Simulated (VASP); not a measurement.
# SrAgSe2: single point with RPBE

SrAgSe2:

```
Ag Sr Se
1.0
     0.00000    6.35083    0.00000
     6.35083    0.00000    0.00000
     3.17542    3.17542   -5.78412
Ag Sr Se
2 2 4
Direct
  0.00000 0.00000 0.00000
  0.75000 0.25000 0.50000
  0.50000 0.50000 0.00000
  0.25000 0.75000 0.50000
  0.37500 0.39500 0.75000
  0.60500 0.12500 0.25000
  0.87500 0.85500 0.75000
  0.14500 0.62500 0.25000
```

* Program: VASP 6.6.1
* Task: single point
* Functional: RPBE
* Potentials or basis: VASP PAW PBE potentials, release 64 (Ag, Sr_sv, Se)
* Cutoff: 500 eV
* k mesh: 3 × 3 × 3
* Occupations: fermi-dirac, width 0.1 eV
* Spin: no spin polarisation
* Dipole correction: no
* Further INCAR settings: ALGO = Normal; EDIFF = 1e-06; NBANDS = 43

```yaml
Pressure: 13.1 GPa
Largest_force: 3.606 eV/Å
Band_gap_on_the_k_mesh: zero (bands 33 and 34 overlap by 0.17 eV)
```

Forces on the atoms (eV/Å):
```
Ag   0.000  0.000  0.000
Ag   0.000  0.000  0.000
Sr   0.000  0.000  0.000
Sr   0.000  0.000  0.000
Se  -3.606  0.000  0.000
Se   0.000  3.606  0.000
Se   3.606  0.000  0.000
Se   0.000 -3.606  0.000
```

Stress tensor (GPa, compression positive):
```
13.49  0.00  0.00
 0.00 13.49  0.00
 0.00  0.00 12.32
```

Levels at points of the mesh, in eV from the Fermi level:
```tsv
k point	band 31	band 32	band 33	band 34	band 35	band 36
(0.00, 0.00, 0.00)	-0.45	-0.37	-0.37	-0.19	2.61	3.61
```

Wall time 83 s on 1 thread of AMD EPYC 7R43 64-Core Processor (Zen 3), on a shared host, peak memory 0.32 GiB.

Caveat: the k points lie up to 0.38 Å⁻¹ apart; the PAW data sets were made with another functional, which shifts forces and pressure a little.
